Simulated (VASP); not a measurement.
Crystal: FeAu.

```
Au Fe
1.0
     1.41175    0.81507    4.46945
    -1.41175    0.81507    4.46945
     0.00000   -1.63015    4.46945
Au Fe
1 1
Cartesian
  0.0000 0.0000 0.0000
  0.0000 0.0000 6.7042
```

* Program: VASP 6.6.1
* Task: relaxation of cell and atoms
* Functional: RPBE
* Potentials or basis: VASP PAW PBE potentials, release 64 (Au, Fe)
* Cutoff: 600 eV
* k mesh: 11 × 11 × 11
* Occupations: fermi-dirac, width 0.05 eV
* Spin: collinear spin, ferromagnetic start
* Starting moments: [0.0, 3.0] μB

At the start: pressure 3.1 GPa; volume 15.43 Å³/atom.

Where does the relaxation end?

Over 5 steps the energy falls by 4.2 meV/atom and the volume is 15.78 Å³/atom (+2.3 %); space group R-3m (No. 166, to 0.1 Å) before and after; moment 2.95 μB per cell.

The path:
```csv
step,energy change (eV),largest force (eV/Å),pressure (GPa),volume (Å³)
1,0.0000,0.0000,3.07,30.86
2,-0.0029,0.0000,-2.50,32.19
3,-0.0075,0.0000,-0.19,31.60
4,-0.0083,0.0000,-0.07,31.58
5,-0.0084,0.0000,-0.03,31.57
```

Final structure:
```
Au Fe
1.0
     1.41546    0.81722    4.54818
    -1.41546    0.81722    4.54818
     0.00000   -1.63444    4.54818
Au Fe
1 1
Direct
  0.00000 0.00000 0.00000
  0.50000 0.50000 0.50000
```

Caveat: the PAW data sets were made with another functional, which shifts forces and pressure a little.

The RPBE cell relaxation behind this (2 atoms in its input) took 24 min (wall time) on one MPI rank of virtual AMD Turin. Launch command: `mpirun -np 1 vasp_std > vasp.out`. The host was shared with other jobs, which can slow a run.
